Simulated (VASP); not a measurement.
# Co (I4_1/amd) in VASP: relaxation of cell and atoms with revPBE

Aim: the relaxation of cell and atoms of Co with revPBE.

Program: VASP 6.6.1. These are calculated values, not measurements. Logs are shortened: lines on timing, memory, paths and dates and some standing lists are left out, and cuts for length are marked.

### Step 1. The cell of the first run

It takes space group I4_1/amd (No. 141, tetragonal). The conventional cell has a = 4.400 Å, b = 4.400 Å, c = 2.402 Å, α = 90.00°, β = 90.00°, γ = 90.00°. Co (site symmetry -4m2) has 10 Co at 2.28 to 2.84 Å within 3.0 Å.

### Step 2. Relaxation of cell and atoms, revPBE

INCAR reads:

```
ALGO = Normal
EDIFF = 1E-7
EDIFFG = -0.01
ENCUT = 600
GGA = RE
IBRION = 2
ISIF = 3
ISMEAR = -1
ISYM = 0
LASPH = True
LCHARG = False
LREAL = False
LWAVE = False
NELM = 100
NSW = 80
PREC = Accurate
SIGMA = 0.1
```

KPOINTS reads:

```
k-points
0
Gamma
  15 15 10
```

POSCAR reads:

```
Co
1.0
   -2.1999784191      2.1999784191      1.2011882168
    2.1999784191     -2.1999784191      1.2011882168
    2.1999784191      2.1999784191     -1.2011882168
Co
2
Direct
    0.0000000000      0.0000000000      0.0000000000
    0.7500000000      0.2500000000      0.5000000000
```

Potentials or basis: VASP PAW PBE potentials, release 64 (Co).

Started as:

```
$ cat potpaw_PBE.64/Co/POTCAR > POTCAR
$ mpirun -np 1 vasp_std > vasp.out
```

OUTCAR:

```text
EDIFF = 1E-7
   EDIFFG = -0.01
   ENCUT = 600
   GGA = RE
   IBRION = 2
   ISIF = 3
   ISMEAR = -1
   ISYM = 0
   LASPH = True
   LREAL = False
   NELM = 100
   NSW = 80
   PREC = Accurate

 ion  position               nearest neighbor table
   1  0.000  0.000  0.000-   2 2.28   2 2.28   2 2.28   2 2.28   2 2.84   2 2.84   2 2.84   2 2.84

   2  0.750  0.250  0.500-   1 2.28   1 2.28   1 2.28   1 2.28   1 2.84   1 2.84   1 2.84   1 2.84

IMPORTANT INFORMATION: All symmetrisations will be switched off!
NOSYMM: (Re-)initialisation of all symmetry stuff for point group C_1.

----------------------------------------------------------------------------------------

                                     Primitive cell

  volume of cell :      23.2545

  direct lattice vectors                    reciprocal lattice vectors
    -2.199978419  2.199978419  1.201188217     0.000000000  0.227274957  0.416254500
     2.199978419 -2.199978419  1.201188217     0.227274957  0.000000000  0.416254500
     2.199978419  2.199978419 -1.201188217     0.227274957  0.227274957  0.000000000

  length of vectors
     3.335065700  3.335065700  3.335065700     0.474259121  0.474259121  0.321415326

  position of ions in fractional coordinates (direct lattice)
     0.000000000  0.000000000  0.000000000
     0.750000000  0.250000000  0.500000000

  ion indices of the primitive-cell ions
   primitive index   ion index
                 1           1
                 2           2

----------------------------------------------------------------------------------------

 KPOINTS: k-points

Automatic generation of k-mesh.
 Grid dimensions read from file:
 generate k-points for:   15   15   10

 Generating k-lattice:

  Cartesian coordinates                     Fractional coordinates (reciprocal lattice)
     0.000000000  0.015151664  0.027750300     0.066666667  0.000000000  0.000000000
     0.015151664  0.000000000  0.027750300     0.000000000  0.066666667  0.000000000
     0.022727496  0.022727496  0.000000000     0.000000000  0.000000000  0.100000000

  Length of vectors
     0.031617275  0.031617275  0.032141533

  Shift w.r.t. Gamma in fractional coordinates (k-lattice)
     0.000000000  0.000000000  0.000000000

 -----------------------------------------------------------------------------
|                                                                             |
|           W    W    AA    RRRRR   N    N  II  N    N   GGGG   !!!           |
|           W    W   A  A   R    R  NN   N  II  NN   N  G    G  !!!           |
|           W    W  A    A  R    R  N N  N  II  N N  N  G       !!!           |
|           W WW W  AAAAAA  RRRRR   N  N N  II  N  N N  G  GGG   !            |
|           WW  WW  A    A  R   R   N   NN  II  N   NN  G    G                |
|           W    W  A    A  R    R  N    N  II  N    N   GGGG   !!!           |
|                                                                             |
|     Your reciprocal lattice and k-lattice belong to different lattice       |
|     classes:                                                                |
|                                                                             |
|        The reciprocal lattice is body-centered tetragonal,                  |
|        whereas your k-lattice is base-centered monoclinic.                  |
|                                                                             |
|     Results are often still useful ...                                      |
|                                                                             |
 -----------------------------------------------------------------------------

 WARNING: IBZKPT: internal override: KBLOWUP is changed to .FALSE.
      ... skipping the blow-up phase ...

 Subroutine IBZKPT returns following result:
 ===========================================

 Found   1126 irreducible k-points:

 Following reciprocal coordinates:
            Coordinates               Weight
  0.000000  0.000000  0.000000      1.000000
  0.066667  0.000000  0.000000      2.000000
  0.133333  0.000000  0.000000      2.000000
  0.200000  0.000000  0.000000      2.000000
  0.266667  0.000000  0.000000      2.000000
  0.333333 -0.000000  0.000000      2.000000
[... 16 lines left out ...]
 -0.066667  0.066667  0.000000      2.000000
  0.000000  0.133333  0.000000      2.000000
 [... further k-points ...]
   k-points           NKPTS =   1126   k-points in BZ     NKDIM =   1126   number of bands    NBANDS=     13
   number of dos      NEDOS =    301   number of ions     NIONS =      2
   total plane-waves  NPLWV =  21952
   dimension x,y,z NGX =    28 NGY =   28 NGZ =   28
   dimension x,y,z NGXF=    56 NGYF=   56 NGZF=   56
   ions per type =               2
   NGX,Y,Z   is equivalent  to a cutoff of  13.96, 13.96, 13.96 a.u.
   NGXF,Y,Z  is equivalent  to a cutoff of  27.91, 27.91, 27.91 a.u.
 SYSTEM =  unknown system
   PREC   = accura    normal or accurate (medium, high low for compatibility)
   ISTART =      0    job   : 0-new  1-cont  2-samecut
   ICHARG =      2    charge: 1-file 2-atom 10-const
   ISPIN  =      1    spin polarized calculation?
   LNONCOLLINEAR =      F non collinear calculations
   LSORBIT =      F    spin-orbit coupling
   LASPH  =      T    aspherical Exc in radial PAW
   ENCUT  =  600.0 eV  44.10 Ry    6.64 a.u.   6.66  6.66  6.66*2*pi/ulx,y,z
   NELM   =    100;   NELMIN=  2; NELMDL= -5     # of ELM steps
   EDIFF  = 0.1E-06   stopping-criterion for ELM
   LREAL  =      F    real-space projection
   EDIFFG = -.1E-01   stopping-criterion for IOM
   NSW    =     80    number of steps for IOM
   IBRION =      2    ionic relax: 0-MD 1-quasi-New 2-CG
   NFREE  =      1    steps in history (QN), initial steepest desc. (CG)
   ISIF   =      3    stress and relaxation
   ISYM   =      0    0-nonsym 1-usesym 2-fastsym
   POTIM  = 0.5000    time-step for ionic-motion
   TEBEG  =    0.0;   TEEND  =   0.0 temperature during run
   PSTRESS=    0.0 pullay stress
   NELECT =      18.0000    total number of electrons
   NUPDOWN=      -1.0000    fix difference up-down
   EMIN   =  10.00;   EMAX   =-10.00  energy-range for DOS
   EFERMI =   0.00;   METHOD = LEGACY
   ISMEAR =    -1;   SIGMA  =   0.10  broadening in eV -4-tet -1-fermi 0-gaus
   EFERMI_NEDOS =   21; number of points for ismear=-14 and -15
   IALGO  =     38    algorithm
   IMIX   =      4    mixing-type and parameters
     AMIX     =   0.40;   BMIX     =  1.00
     AMIX_MAG =   1.60;   BMIX_MAG =  1.00
  volume/ion in A,a.u.               =      11.63        78.46
  Fermi-wavevector in a.u.,A,eV,Ry     =   1.503129  2.840503 30.740976  2.259398
  Thomas-Fermi vector in A             =   2.614280
   LORBIT       =      0    0 simple, 1 ext, 2 COOP (PROOUT), +10 PAW based schemes
   GGA     = RE    functional components
   LHFCALC =     F    Hartree Fock is set to
   AEXX    =    0.0000 exact exchange contribution
   IVDW    =     0    specifies the selected vdW correction
   LEPSILON=     F    determine dielectric tensor
   LRPA    =     F    only Hartree local field effects (RPA)
 conjugate gradient relaxation of ions
 non-spin polarized calculation
  energy-cutoff  :      600.00
  volume of cell :       23.25
 maximum number of plane-waves:       792
   NGX = 13   NGY = 13   NGZ = 13

--------------------------------------- Ionic step        1  -------------------------------------------

 number of electron      17.9999991 magnetization

 Free energy of the ion-electron system (eV)
  ---------------------------------------------------
  ext. energy  EPLUGINS =         0.00000000
  ---------------------------------------------------
  free energy    TOTEN  =       -11.82414054 eV

  energy without entropy =      -11.65276361  energy(sigma->0) =      -11.73845207

------------------------ aborting loop because EDIFF is reached ----------------------------------------

  FORCE on cell =-STRESS in cart. coord.  units (eV):
  Direction    XX          YY          ZZ          XY          YZ          ZX
  --------------------------------------------------------------------------------------
  -------------------------------------------------------------------------------------
  Total       -0.7530368     -0.7530375      0.7374492      0.0000342     -0.0002174     -0.0002175
  in kB      -51.8822607    -51.8823111     50.8083148      0.0023595     -0.0149773     -0.0149869
  external PRESSURE =     -17.6520857 kB  Pullay stress =       0.0000000 kB

 VOLUME and BASIS-vectors are now :
 -----------------------------------------------------------------------------
  energy-cutoff  :      600.00
  volume of cell :       23.25
      direct lattice vectors                 reciprocal lattice vectors
    -2.199978419  2.199978419  1.201188217     0.000000000  0.227274957  0.416254500
     2.199978419 -2.199978419  1.201188217     0.227274957  0.000000000  0.416254500
     2.199978419  2.199978419 -1.201188217     0.227274957  0.227274957  0.000000000
[... 109 lines left out ...]
 POSITION                                       TOTAL-FORCE (eV/Angst)
 -----------------------------------------------------------------------------------
     -2.16589      2.16586      1.23516         0.000097     -0.000097      0.000000
     -0.00000      2.16590      0.61756        -0.000097      0.000097     -0.000000
 -----------------------------------------------------------------------------------
    total drift:                                0.000000     -0.000000     -0.000000

  FREE ENERGIE OF THE ION-ELECTRON SYSTEM (eV)
  ---------------------------------------------------
  free  energy   TOTEN  =       -11.8450895881 eV

  energy  without entropy=      -11.6866607380  energy(sigma->0) =      -11.76587516

--------------------------------------- Ionic step        5  -------------------------------------------

 number of electron      18.0000007 magnetization

 Free energy of the ion-electron system (eV)
  ---------------------------------------------------
  ext. energy  EPLUGINS =         0.00000000
  ---------------------------------------------------
  free energy    TOTEN  =       -11.84569476 eV

  energy without entropy =      -11.68786665  energy(sigma->0) =      -11.76678071

 E-fermi :   9.4410     XC(G=0): -12.9196

 val. band max:        9.4402465085   @ k =   0.2667  -0.2667   0.4000
 cond. band min:       9.4414000219   @ k =   0.3333  -0.0000   0.3000
 fundamental gap:      0.0011535134
 Fermi energy:         9.4410494986

 k-point     1 :       0.0000    0.0000    0.0000
  band No.  band energies     occupation
      1       1.0614      2.00000
      2       5.0737      2.00000
      3       6.1625      2.00000
      4       6.7635      2.00000
      5       7.2304      2.00000
      6       8.8335      1.99541
      7       8.8335      1.99541
      8       8.8936      1.99165
      9       8.8936      1.99165
     10       9.9968      0.00768
     11      10.5730      0.00002
     12      16.5419      0.00000
     13      16.5421      0.00000

 k-point     2 :       0.0667    0.0000    0.0000
  band No.  band energies     occupation
      1       1.2199      2.00000
      2       5.1380      2.00000
      3       6.1696      2.00000
      4       6.8706      2.00000
      5       7.2738      2.00000
      6       8.5744      1.99966
      7       8.6003      1.99955
      8       8.9863      1.97904
      9       8.9883      1.97861
     10       9.9761      0.00944
     11      10.5171      0.00004
[... 339 lines left out ...]
 k-point    24 :       0.0000    0.1333    0.0000
  band No.  band energies     occupation
      1       1.6858      2.00000
      2       5.3191      2.00000
      3       6.2119      2.00000
      4       7.1047      2.00000
      5       7.3832      2.00000
      6       8.1676      1.99999
      7       8.3583      1.99996
      8       8.9089      1.99028
      9       8.9625      1.98344
     10       9.9150      0.01734
     11      10.4114      0.00012
     12      16.8836      0.00000
     13      17.0958      0.00000

 [... further k-points ...]

------------------------ aborting loop because EDIFF is reached ----------------------------------------

  FORCE on cell =-STRESS in cart. coord.  units (eV):
  Direction    XX          YY          ZZ          XY          YZ          ZX
  --------------------------------------------------------------------------------------
  -------------------------------------------------------------------------------------
  Total       -0.0064126     -0.0064122      0.0069818      0.0002134     -0.0002349     -0.0002349
  in kB       -0.4459719     -0.4459458      0.4855574      0.0148438     -0.0163392     -0.0163338
  external PRESSURE =      -0.1354535 kB  Pullay stress =       0.0000000 kB

 VOLUME and BASIS-vectors are now :
 -----------------------------------------------------------------------------
  energy-cutoff  :      600.00
  volume of cell :       23.04
      direct lattice vectors                 reciprocal lattice vectors
    -2.164025969  2.164006784  1.229854207     0.000002525  0.231054381  0.406554056
     2.164006791 -2.164025961  1.229854202     0.231054380  0.000002524  0.406554056
     2.164039918  2.164039907 -1.229889007     0.231050366  0.231050367  0.000003603

 POSITION                                       TOTAL-FORCE (eV/Angst)
 -----------------------------------------------------------------------------------
      0.00002      4.32804     -0.00003         0.000127     -0.000127     -0.000000
     -0.00000      2.16402      0.61491        -0.000127      0.000127      0.000000
 -----------------------------------------------------------------------------------
    total drift:                               -0.000000      0.000000     -0.000000

  FREE ENERGIE OF THE ION-ELECTRON SYSTEM (eV)
  ---------------------------------------------------
  free  energy   TOTEN  =       -11.8456947630 eV

  energy  without entropy=      -11.6878666540  energy(sigma->0) =      -11.76678071

 reached required accuracy - stopping structural energy minimisation
```

It took 36 min on 1 thread of Oxide Virtual Turin-like, shared host; peak memory 0.46 GiB.

What came out:

- Free energy: -11.8457 eV
- Relaxed volume: 11.52 Å³/atom
- Relaxed cell: a = 3.298 Å, b = 3.298 Å, c = 3.298 Å, α = 97.99°, β = 97.99°, γ = 136.21°
- Space group after relaxing (to 0.1 Å): I4_1/amd (No. 141)
- Energy gained by relaxing: 10.8 meV/atom
- Ionic steps: 5
- Pressure after relaxing: 0.0 GPa
- Band gap on the k mesh: zero (bands 9 and 10 overlap by 1.17 eV)

Step by step:
```tsv
step	energy change (eV)	largest force (eV/Å)	pressure (GPa)	volume (Å³)
1	0.0000	0.0000	-1.77	23.25
2	-0.0201	0.0003	1.83	22.82
3	-0.0202	0.0003	1.69	22.83
4	-0.0209	0.0001	-1.14	23.18
5	-0.0216	0.0002	-0.01	23.04
```

Final structure:
```
Co
1.0
    -2.16403    2.16401    1.22985
     2.16401   -2.16403    1.22985
     2.16404    2.16404   -1.22989
Co
2
Direct
  0.00000 0.00000 0.00000
  0.75000 0.25000 0.50000
```

Caveat: the PAW data sets were made with another functional, which shifts forces and pressure a little; the run has no spin polarisation. Spin polarisation is off, so any magnetic state and its effect on volume and gap are missing.
